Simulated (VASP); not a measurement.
# MoS2 in VASP: single point with LDA

Aim: the single point of MoS2 with LDA.

All numbers are computed with VASP 6.6.1; they aren't measurements. Logs are shortened: lines on timing, memory, paths and dates and some standing lists are left out, and cuts for length are marked.

### 1 The cell of the first run

The cell holds a slab with vacuum, 3 atoms: a = 3.149 Å, b = 3.149 Å, c = 21.120 Å, α = 90.00°, β = 90.00°, γ = 120.00°.

### 2 Single point, LDA

Contents of INCAR:

```
SYSTEM = MoS2
PREC = Accurate
ENCUT = 400
EDIFF = 1E-6
ISMEAR = 0
SIGMA = 0.04
LREAL = .FALSE.
LASPH = .TRUE.
NELM = 120
ALGO = Normal
ISIF = 2
LWAVE = .FALSE.
LCHARG = .FALSE.
LDIPOL = .TRUE.
IDIPOL = 3
DIPOL = 0.5 0.5 0.426
NBANDS = 20
GGA_COMPAT = .FALSE.
NELMDL = -8
```

Contents of KPOINTS:

```
Automatic mesh
0
G
  12 12 1
  0 0 0
```

Contents of POSCAR:

```
MoS2
1.0
    3.1494500013      0.0000000000      0.0000000000
   -1.5747250007      2.7275037091      0.0000000000
    0.0000000000      0.0000000000     21.1200000000
S Mo
2 1
Direct
    0.6666666667      0.3333333333      0.3533041928
    0.6666666667      0.3333333333      0.4995090706
    0.3333333333      0.6666666667      0.4263574106
```

Potentials or basis: VASP PAW LDA potentials, release 64 (S, Mo_sv).

Launch:

```
$ cat potpaw_LDA.64/S/POTCAR potpaw_LDA.64/Mo_sv/POTCAR > POTCAR
$ mpirun -np 1 vasp_std > vasp.out
```

OUTCAR:

```text
SYSTEM = MoS2
   PREC = Accurate
   ENCUT = 400
   EDIFF = 1E-6
   ISMEAR = 0
   LREAL = .FALSE.
   LASPH = .TRUE.
   NELM = 120
   ISIF = 2
   NELMDL = -8

 ion  position               nearest neighbor table
   1  0.667  0.333  0.353-   3 2.38   3 2.38   3 2.38
   2  0.667  0.333  0.500-   3 2.39   3 2.39   3 2.39
   3  0.333  0.667  0.426-   1 2.38   1 2.38   1 2.38   2 2.39   2 2.39   2 2.39

  LATTYP: Found a hexagonal cell.
 ALAT       =     3.1494500013
 C/A-ratio  =     6.7059327791

  Lattice vectors:

 A1 = (   3.1494500013,   0.0000000000,   0.0000000000)
 A2 = (  -1.5747250007,   2.7275037091,   0.0000000000)
 A3 = (   0.0000000000,   0.0000000000,  21.1200000000)

Analysis of symmetry for initial positions (statically):
=====================================================================
 Subroutine PRICEL returns:
 Original cell was already a primitive cell.

 Routine SETGRP: Setting up the symmetry group for a
 hexagonal supercell.

 Subroutine GETGRP returns: Found  6 space group operations
 (whereof  6 operations were pure point group operations)
 out of a pool of 24 trial point group operations.

The static configuration has the point symmetry C_3v.

Analysis of symmetry for dynamics (positions and initial velocities):
=====================================================================
 Subroutine PRICEL returns:
 Original cell was already a primitive cell.

 Routine SETGRP: Setting up the symmetry group for a
 hexagonal supercell.

 Subroutine GETGRP returns: Found  6 space group operations
 (whereof  6 operations were pure point group operations)
 out of a pool of 24 trial point group operations.

The dynamic configuration has the point symmetry C_3v.

 Subroutine INISYM returns: Found  6 space group operations
 (whereof  6 operations are pure point group operations),
 and found     1 'primitive' translations

----------------------------------------------------------------------------------------

                                     Primitive cell

  volume of cell :     181.4237

  direct lattice vectors                    reciprocal lattice vectors
     3.149450001  0.000000000  0.000000000     0.317515757  0.183317808  0.000000000
    -1.574725001  2.727503709  0.000000000     0.000000000  0.366635615  0.000000000
     0.000000000  0.000000000 21.120000000     0.000000000  0.000000000  0.047348485

  length of vectors
     3.149450001  3.149450001 21.120000000     0.366635615  0.366635615  0.047348485

  position of ions in fractional coordinates (direct lattice)
     0.666666667  0.333333333  0.353304193
     0.666666667  0.333333333  0.499509071
     0.333333333  0.666666667  0.426357411

  ion indices of the primitive-cell ions
   primitive index   ion index
                 1           1
                 2           2
                 3           3

----------------------------------------------------------------------------------------

 KPOINTS: Automatic mesh

Automatic generation of k-mesh.
 Grid dimensions read from file:
 generate k-points for:   12   12    1

 Generating k-lattice:

  Cartesian coordinates                     Fractional coordinates (reciprocal lattice)
     0.026459646  0.015276484  0.000000000     0.083333333  0.000000000  0.000000000
     0.000000000  0.030552968  0.000000000     0.000000000  0.083333333  0.000000000
     0.000000000  0.000000000  0.047348485     0.000000000  0.000000000  1.000000000

  Length of vectors
     0.030552968  0.030552968  0.047348485

  Shift w.r.t. Gamma in fractional coordinates (k-lattice)
     0.000000000  0.000000000  0.000000000

 Subroutine IBZKPT returns following result:
 ===========================================

 Found     19 irreducible k-points:

 Following reciprocal coordinates:
            Coordinates               Weight
  0.000000  0.000000  0.000000      1.000000
  0.083333  0.000000  0.000000      6.000000
  0.166667  0.000000  0.000000      6.000000
  0.250000  0.000000  0.000000      6.000000
  0.333333  0.000000  0.000000      6.000000
  0.416667  0.000000  0.000000      6.000000
[... 11 lines left out ...]
  0.333333  0.250000  0.000000     12.000000
  0.333333  0.333333  0.000000      2.000000
   k-points           NKPTS =     19   k-points in BZ     NKDIM =     19   number of bands    NBANDS=     20
   number of dos      NEDOS =    301   number of ions     NIONS =      3
   total plane-waves  NPLWV =  80640
   dimension x,y,z NGX =    24 NGY =   24 NGZ =  140
   dimension x,y,z NGXF=    48 NGYF=   48 NGZF=  280
   ions per type =               2   1
   NGX,Y,Z   is equivalent  to a cutoff of  12.67, 12.67, 11.02 a.u.
   NGXF,Y,Z  is equivalent  to a cutoff of  25.34, 25.34, 22.04 a.u.
 SYSTEM =  MoS2
   PREC   = accura    normal or accurate (medium, high low for compatibility)
   ISTART =      0    job   : 0-new  1-cont  2-samecut
   ICHARG =      2    charge: 1-file 2-atom 10-const
   ISPIN  =      1    spin polarized calculation?
   LNONCOLLINEAR =      F non collinear calculations
   LSORBIT =      F    spin-orbit coupling
   LASPH  =      T    aspherical Exc in radial PAW
   ENCUT  =  400.0 eV  29.40 Ry    5.42 a.u.   5.14  5.14 34.44*2*pi/ulx,y,z
   NELM   =    120;   NELMIN=  2; NELMDL= -8     # of ELM steps
   EDIFF  = 0.1E-05   stopping-criterion for ELM
   LREAL  =      F    real-space projection
[... 7 lines left out ...]
   TEBEG  =    0.0;   TEEND  =   0.0 temperature during run
   PSTRESS=    0.0 pullay stress
   NELECT =      26.0000    total number of electrons
   NUPDOWN=      -1.0000    fix difference up-down
   EMIN   =  10.00;   EMAX   =-10.00  energy-range for DOS
   EFERMI =   0.00;   METHOD = LEGACY
   ISMEAR =     0;   SIGMA  =   0.04  broadening in eV -4-tet -1-fermi 0-gaus
   EFERMI_NEDOS =   21; number of points for ismear=-14 and -15
   IALGO  =     38    algorithm
   IMIX   =      4    mixing-type and parameters
     AMIX     =   0.40;   BMIX     =  1.00
     AMIX_MAG =   1.60;   BMIX_MAG =  1.00
  volume/ion in A,a.u.               =      60.47       408.10
  Fermi-wavevector in a.u.,A,eV,Ry     =   0.856712  1.618950  9.986060  0.733955
  Thomas-Fermi vector in A             =   1.973655
   LORBIT       =      0    0 simple, 1 ext, 2 COOP (PROOUT), +10 PAW based schemes
   GGA     = CA    functional components
   LHFCALC =     F    Hartree Fock is set to
   AEXX    =    0.0000 exact exchange contribution
   IVDW    =     0    specifies the selected vdW correction
   LEPSILON=     F    determine dielectric tensor
   LRPA    =     F    only Hartree local field effects (RPA)
 non-spin polarized calculation
 Gauss-broadening in eV      SIGMA  =   0.04
  energy-cutoff  :      400.00
  volume of cell :      181.42
 maximum number of plane-waves:      3321
 NGX is ok and might be reduce to    24
   NGX = 11   NGY = 11   NGZ = 69

 dipolmoment           0.000000      0.000000      0.000009 electrons x Angstroem

 number of electron      26.0000000 magnetization

 dipolmoment           0.000000      0.000000     -0.000092 electrons x Angstroem

 Free energy of the ion-electron system (eV)
  ---------------------------------------------------
  ext. energy  EPLUGINS =         0.00000000
  ---------------------------------------------------
  free energy    TOTEN  =       -24.35775518 eV

  energy without entropy =      -24.35775518  energy(sigma->0) =      -24.35775518

 E-fermi :  -2.0882     XC(G=0):  -3.7494

 val. band max:       -2.3917841596   @ k =   0.0000   0.0000   0.0000
 cond. band min:      -0.6513017624   @ k =   0.3333   0.3333   0.0000
 fundamental gap:      1.7404823972
 Fermi energy:        -2.0882273954

 k-point     1 :       0.0000    0.0000    0.0000
  band No.  band energies     occupation
      1     -62.8220      2.00000
      2     -37.1992      2.00000
      3     -36.9421      2.00000
      4     -36.9421      2.00000
      5     -16.5474      2.00000
      6     -15.1396      2.00000
[... 12 lines left out ...]
     19       3.4452      0.00000
     20       3.8712      0.00000

 k-point     2 :       0.0833    0.0000    0.0000
  band No.  band energies     occupation
      1     -62.8190      2.00000
      2     -37.1935      2.00000
      3     -36.9717      2.00000
      4     -36.9488      2.00000
      5     -16.4384      2.00000
      6     -15.0972      2.00000
[... 12 lines left out ...]
     19       3.5821      0.00000
     20       4.1290      0.00000

 k-point     3 :       0.1667    0.0000    0.0000
  band No.  band energies     occupation
      1     -62.8108      2.00000
      2     -37.1775      2.00000
      3     -37.0518      2.00000
      4     -36.9669      2.00000
      5     -16.1282      2.00000
      6     -14.9769      2.00000
[... 12 lines left out ...]
     19       3.9783      0.00000
     20       4.5756      0.00000

 k-point     4 :       0.2500    0.0000    0.0000
  band No.  band energies     occupation
      1     -62.7995      2.00000
      2     -37.1599      2.00000
      3     -37.1556      2.00000
      4     -36.9918      2.00000
      5     -15.6689      2.00000
      6     -14.8002      2.00000
[... 12 lines left out ...]
     19       4.5817      0.00000
     20       5.2198      0.00000

 k-point     5 :       0.3333    0.0000    0.0000
  band No.  band energies     occupation
      1     -62.7882      2.00000
      2     -37.2662      2.00000
      3     -37.1337      2.00000
      4     -37.0164      2.00000
      5     -15.1522      2.00000
      6     -14.6060      2.00000
[... 12 lines left out ...]
     19       5.1786      0.00000
     20       5.6165      0.00000

 k-point     6 :       0.4167    0.0000    0.0000
  band No.  band energies     occupation
      1     -62.7800      2.00000
      2     -37.3427      2.00000
      3     -37.1176      2.00000
      4     -37.0343      2.00000
      5     -14.7203      2.00000
      6     -14.4499      2.00000
[... 12 lines left out ...]
     19       5.3997      0.00000
     20       5.6698      0.00000

 k-point     7 :       0.5000    0.0000    0.0000
  band No.  band energies     occupation
      1     -62.7769      2.00000
      2     -37.3705      2.00000
      3     -37.1117      2.00000
      4     -37.0409      2.00000
      5     -14.5463      2.00000
      6     -14.3892      2.00000
[... 12 lines left out ...]
     19       5.5178      0.00000
     20       5.9619      0.00000
[... 162 lines left out ...]
 k-point    15 :       0.3333    0.1667    0.0000
  band No.  band energies     occupation
      1     -62.7769      2.00000
      2     -37.3173      2.00000
      3     -37.1117      2.00000
      4     -37.0967      2.00000
      5     -14.5681      2.00000
      6     -14.3681      2.00000
[... 12 lines left out ...]
     19       6.3046      0.00000
     20       6.3576      0.00000

 k-point    16 :       0.4167    0.1667    0.0000
  band No.  band energies     occupation
      1     -62.7743      2.00000
      2     -37.3357      2.00000
      3     -37.1083      2.00000
      4     -37.1066      2.00000
      5     -14.4158      2.00000
      6     -14.3092      2.00000
[... 12 lines left out ...]
     19       6.8174      0.00000
     20       6.8809      0.00000

 k-point    17 :       0.2500    0.2500    0.0000
  band No.  band energies     occupation
      1     -62.7769      2.00000
      2     -37.2920      2.00000
      3     -37.1228      2.00000
      4     -37.1118      2.00000
      5     -14.5752      2.00000
      6     -14.3611      2.00000
[... 12 lines left out ...]
     19       6.0799      0.00000
     20       6.3403      0.00000

 k-point    18 :       0.3333    0.2500    0.0000
  band No.  band energies     occupation
      1     -62.7728      2.00000
      2     -37.2973      2.00000
      3     -37.1654      2.00000
      4     -37.1037      2.00000
      5     -14.3404      2.00000
      6     -14.2600      2.00000
[... 12 lines left out ...]
     19       5.8908      0.00000
     20       6.9116      0.00000

 k-point    19 :       0.3333    0.3333    0.0000
  band No.  band energies     occupation
      1     -62.7713      2.00000
      2     -37.2658      2.00000
      3     -37.2150      2.00000
      4     -37.1009      2.00000
      5     -14.2557      2.00000
      6     -14.2166      2.00000
[... 12 lines left out ...]
     19       5.2391      0.00000
     20       7.1814      0.00000

------------------------ aborting loop because EDIFF is reached ----------------------------------------

 vacuum level on the upper side and lower side of the slab       (xc-potential included)        -0.214        -0.212

  FORCE on cell =-STRESS in cart. coord.  units (eV):
  Direction    XX          YY          ZZ          XY          YZ          ZX
  --------------------------------------------------------------------------------------
  -------------------------------------------------------------------------------------
  Total       -0.9331372     -0.9331372     -0.1285386      0.0000000     -0.0000000     -0.0000000
  in kB       -8.2406624     -8.2406624     -1.1351421      0.0000000     -0.0000000     -0.0000000
  external PRESSURE =      -5.8721556 kB  Pullay stress =       0.0000000 kB

 VOLUME and BASIS-vectors are now :
 -----------------------------------------------------------------------------
  energy-cutoff  :      400.00
  volume of cell :      181.42
      direct lattice vectors                 reciprocal lattice vectors
     3.149450001  0.000000000  0.000000000     0.317515757  0.183317808  0.000000000
    -1.574725001  2.727503709  0.000000000     0.000000000  0.366635615  0.000000000
     0.000000000  0.000000000 21.120000000     0.000000000  0.000000000  0.047348485

 POSITION                                       TOTAL-FORCE (eV/Angst)
 -----------------------------------------------------------------------------------
      1.57473      0.90917      7.46178         0.000000      0.000000     -0.005133
      1.57473      0.90917     10.54963         0.000000     -0.000000     -0.027467
     -0.00000      1.81834      9.00467        -0.000000     -0.000000      0.032600
 -----------------------------------------------------------------------------------
    total drift:                                0.000000      0.000000     -0.000113

  FREE ENERGIE OF THE ION-ELECTRON SYSTEM (eV)
  ---------------------------------------------------
  free  energy   TOTEN  =       -24.3577551833 eV

  energy  without entropy=      -24.3577551833  energy(sigma->0) =      -24.35775518

 vacuum level on the upper side and lower side of the slab         3.586         3.587
```

It took 81 s on 1 thread of Intel Xeon (Emerald Rapids), shared host; peak memory 0.23 GiB.

Results:

- Free energy: -24.3578 eV
- Largest force: 0.033 eV/Å
- Band gap on the k mesh: 1.74 eV (least direct gap 1.76 eV)

Forces on the atoms (eV/Å):
```
S    0.000  0.000 -0.005
S    0.000  0.000 -0.027
Mo   0.000  0.000  0.033
```

Levels at points of the mesh, in eV from the valence-band top:
```csv
k point,band 9,band 10,band 11,band 12,band 13,band 14,band 15,band 16,band 17,band 18
"(0.00, 0.00, 0.00)",-2.69,-1.78,-1.52,-1.52,0.00,2.89,2.89,3.20,3.20,5.61
"(0.50, 0.00, 0.00)",-4.14,-3.24,-1.84,-0.91,-0.62,2.36,2.89,3.97,4.53,6.17
```
